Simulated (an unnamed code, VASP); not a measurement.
## Two plane-wave programs on BaLuSbF

```
CELL_PARAMETERS angstrom
4.53454 0.00000 0.00000
0.00000 4.53454 0.00000
0.00000 0.00000 9.64501
ATOMIC_POSITIONS crystal
Ba 0.25000 0.25000 0.35865
Ba 0.75000 0.75000 0.64135
Lu 0.25000 0.75000 0.00000
Lu 0.75000 0.25000 0.00000
Sb 0.25000 0.25000 0.81486
Sb 0.75000 0.75000 0.18514
F 0.25000 0.75000 0.50000
F 0.75000 0.25000 0.50000
```

Alike in both runs: task single point; functional PBE; k mesh 4 × 4 × 2; no spin polarisation.

```csv
,VASP,unnamed code
version,VASP 6.6.1,unnamed code
potentials or method,"VASP PAW PBE potentials, release 64 (Ba_sv, Lu, Sb_d_GW, F)",PAW plane waves
plane-wave cutoff (eV),700,420
occupations,"fermi-dirac, width 0.1 eV",fermi-dirac
valence electrons in the cell,114,114
```

|  | VASP | unnamed code | unnamed code less VASP |
| --- | --- | --- | --- |
| gap on the k mesh at the Fermi level (eV) | none | none | - |
| pressure (GPa) | 9.3 | 8.7 | -0.60 |
| traceless stress, the component that is largest in VASP (GPa) | -1.12 | -1.01 | +0.110 |
| rms of the force components (eV/Å) | 0.286 | 0.295 | +0.0087 |

Atom by atom the forces differ by 0.034 eV/Å (rms over components). A gap of «none» marks a metal or a gap that the smearing closes.

Neither program's run includes spin-orbit coupling.

Time and hardware:

- unnamed code: 14 s of wall time on 1 thread of an Arm Neoverse V2, started by `dft run input.yaml --threads 1 --pin off --max-ram 2560MiB --backend cpu --events-out ev --progress --plain --runs-dir out`.

Each run was timed once on a shared host, so it is rough. A time includes anything else that the run computed. The unnamed code was a development build.
